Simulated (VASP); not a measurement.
Cu:

```
Cu
1.0
     2.56000    0.00000    0.00000
    -1.28000    2.21703    0.00000
     0.00000    0.00000    4.18048
Cu
2
Direct
  0.33333 0.66667 0.25000
  0.66667 0.33333 0.75000
```

This isn't the form of Cu at room conditions, which is fcc.

```yaml
Program: VASP 6.6.1
Task: relaxation of cell and atoms
Functional: PBEsol
Potentials_or_basis: VASP PAW PBE potentials, release 64 (Cu)
Cutoff: 600 eV
k_mesh: 10 × 10 × 6
Occupations: fermi-dirac, width 0.05 eV
Spin: no spin polarisation
```

At the start: pressure -5.9 GPa; volume 11.86 Å³/atom.

Task: Where does the relaxation end?

Result: Over 6 steps the energy falls by 9.3 meV/atom and the volume is 11.40 Å³/atom (-3.9 %); space group P6_3/mmc (No. 194, to 0.1 Å) before and after.

The path:
```csv
step,energy change (eV),largest force (eV/Å),pressure (GPa),volume (Å³)
1,0.0000,0.0000,-5.90,23.73
2,-0.0121,0.0000,4.00,22.26
3,-0.0184,0.0000,0.04,22.78
4,-0.0184,0.0000,-0.10,22.80
5,-0.0185,0.0000,-0.13,22.80
6,-0.0186,0.0000,-0.15,22.80
```

Final structure:
```
CELL_PARAMETERS angstrom
2.53302 0.00000 0.00000
-1.26651 2.19366 0.00000
0.00000 0.00000 4.10311
ATOMIC_POSITIONS crystal
Cu 0.33333 0.66667 0.25000
Cu 0.66667 0.33333 0.75000
```

Caveat: the PAW data sets were made with another functional, which shifts forces and pressure a little.

The PBEsol cell relaxation behind this (2 atoms in its input) took 54 s of wall time on one MPI rank of Intel Xeon 8481C. Launch command: `mpirun -np 1 vasp_std > vasp.out`. The host was shared with other jobs.
